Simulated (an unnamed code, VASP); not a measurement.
# One calculation of Li2S, two programs

The input POSCAR:

```
Li2S
1.0
    2.6887823788      2.6887823788      0.0000000000
   -2.6887823788      2.6887823788      0.0000000000
    0.0000000000      2.6887823788      2.6887823788
Li S
2 1
Direct
    0.2500000000      0.7500000000      0.5000000000
    0.7500000000      0.2500000000      0.5000000000
    0.0000000000      0.0000000000      0.0000000000
```

The input INCAR.step1:

```
SYSTEM = Li2S
PREC     = Accurate       ! precision mode
ENCUT    = 830            ! plane-wave cutoff, eV
ISMEAR   = 0              ! smearing method
SIGMA    = 0.01           ! smearing width, eV
LREAL    = .False.        ! projectors in reciprocal space
LASPH    = .True.         ! aspherical terms in the spheres
NELM     = 120            ! most SCF steps
NBANDS   = 13             ! bands
GGA      = PE             ! functional
ALGO     = Normal         ! electronic algorithm
EDIFF    = 1E-5           ! SCF threshold, eV
LWAVE    = .True.         ! write WAVECAR
LCHARG   = .False.        ! write CHGCAR
GGA_COMPAT= .False.
```

File INCAR.step2:

```
SYSTEM = Li2S
PREC     = Accurate       ! precision mode
ENCUT    = 830            ! plane-wave cutoff, eV
EDIFF    = 1E-6           ! SCF threshold, eV
ISMEAR   = 0              ! smearing method
SIGMA    = 0.01           ! smearing width, eV
LREAL    = .False.        ! projectors in reciprocal space
LASPH    = .True.         ! aspherical terms in the spheres
NELM     = 120            ! most SCF steps
ALGO     = Normal         ! electronic algorithm
ISIF     = 2              ! what is computed and relaxed
LWAVE    = .False.        ! write WAVECAR
LCHARG   = .False.        ! write CHGCAR
METAGGA  = R2SCAN         ! meta-GGA
LMIXTAU  = .True.       
NBANDS   = 13             ! bands
ISTART   = 1            
GGA_COMPAT= .False.
```

Contents of KPOINTS:

```
regular mesh
0
Gamma
  8 8 8
  0 0 0
```

Input for the unnamed code:

```yaml
crystal:
  lattice:
    - [2.68878237876, 2.68878237876, 0.0]
    - [-2.68878237876, 2.68878237876, 0.0]
    - [0.0, 2.68878237876, 2.68878237876]
  atoms:
    - { symbol: Li, position: [0.25, 0.75, 0.5] }
    - { symbol: Li, position: [0.75, 0.25, 0.5] }
    - { symbol: S, position: [0.0, 0.0, 0.0] }
kpoints:
  mp_grid: { grid: [8, 8, 8] }
scf:
  occupations: { method: fixed }
  convergence: { dr2_threshold: 1.0e-10 }
hamiltonian:
  xc: r2scan
  pseudopotentials: { kind: paw }
output:
  forces: true
  stress: true
  eigenstates:
    kpoints:
      - [0.0, 0.0, 0.0]
      - [-0.5, 0.5, 0.0]
      - [-0.5, -0.5, -0.5]
      - [0.0, 0.0, -0.5]
      - [0.0, -0.5, -0.5]
      - [0.0, 0.5, 0.0]
      - [-0.5, 0.0, 0.0]
      - [-0.5, 0.0, -0.5]
  eigenvalues: true
```

Alike in both runs: task single point; functional r2SCAN; k mesh 8 × 8 × 8; no spin polarisation.

```csv
,VASP,unnamed code
version,VASP 6.6.1,unnamed code
potentials or method,"VASP PAW PBE potentials, release 64 (Li_sv, S)","PAW with the unnamed code's default frozen-core files, scalar-relativistic"
plane-wave cutoff (eV),830,500
occupations,"gaussian, width 0.01 eV",fixed
valence electrons in the cell,12,12
```

```csv
,VASP,unnamed code,unnamed code less VASP
gap on the k mesh at the Fermi level (eV),3.71,3.72,+0.009
pressure (GPa),9.3,10.0,+0.64
```

VASP's potentials were made for PBE, not for r2SCAN.

Run times:

|  | unnamed code | VASP |
| --- | --- | --- |
| wall time | 1.7 s | not given |
| run on | 1 thread | 1 core |
| processor | Intel Xeon 6975P-C (Granite Rapids) | virtual AMD Turin |
| launch command | `dft run input.yaml --threads 1 --pin off --max-ram 3072MiB --backend cpu --events-out ev --progress --plain --runs-dir out` | `mpirun -np 1 vasp_std > vasp.out` |

Each run was timed once on a shared host, so it is rough. A run may also have computed things that aren't shown. The unnamed code was a development build.
